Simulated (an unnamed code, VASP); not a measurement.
**One calculation of C5N, two programs**

```
C N
1.0
     0.00000    2.91392    2.91392
     2.91392    0.00000    2.91392
     2.91392    2.91392    0.00000
C N
5 1
Direct
  0.25000 0.25000 0.25000
  0.59623 0.59623 0.59623
  0.21130 0.59623 0.59623
  0.59623 0.21130 0.59623
  0.59623 0.59623 0.21130
  0.00000 0.00000 0.00000
```

Alike in both runs: task relaxation of cell and atoms; functional PBE; k mesh 12 × 12 × 12; occupations gaussian, width 0.1 eV; no spin polarisation.

|  | VASP | unnamed code |
| --- | --- | --- |
| version | VASP 6.6.1 | unnamed code |
| potentials or method | VASP PAW PBE potentials, release 64 (C, N) | scalar-relativistic, plane waves, PAW |
| plane-wave cutoff (eV) | 600 | 420 |
| valence electrons in the cell | 25 | 25 |

|  | VASP | unnamed code | unnamed code less VASP |
| --- | --- | --- | --- |
| gap on the k mesh at the Fermi level, each at its own relaxed structure (eV) | none | none | - |
| relaxed volume (Å³/atom) | 8.19 | 8.22 | +0.024 |
| relaxed length of the cell vector where the two differ most in proportion (Å) | 4.112 | 4.116 | +0.0039 |

A gap of «none» marks a metal or a gap that the smearing closes.

Time and hardware:

|  | VASP | unnamed code |
| --- | --- | --- |
| wall time | not given | 21 s |
| run on | 1 core | 1 thread |
| processor | Intel Xeon (Emerald Rapids) | Intel Xeon Platinum 8488C (Sapphire Rapids) |
| launch command | `mpirun -np 1 vasp_std > vasp.out` | `dft run input.yaml --threads 1 --pin off --max-ram 2560MiB --backend cpu --events-out ev --progress --plain --runs-dir out` |

Each time is that of a single run on a host shared with other jobs, which can slow it. The unnamed code's time covers its whole relaxation, of 5 steps. The unnamed code was a development build. These times show the scale of the cost.
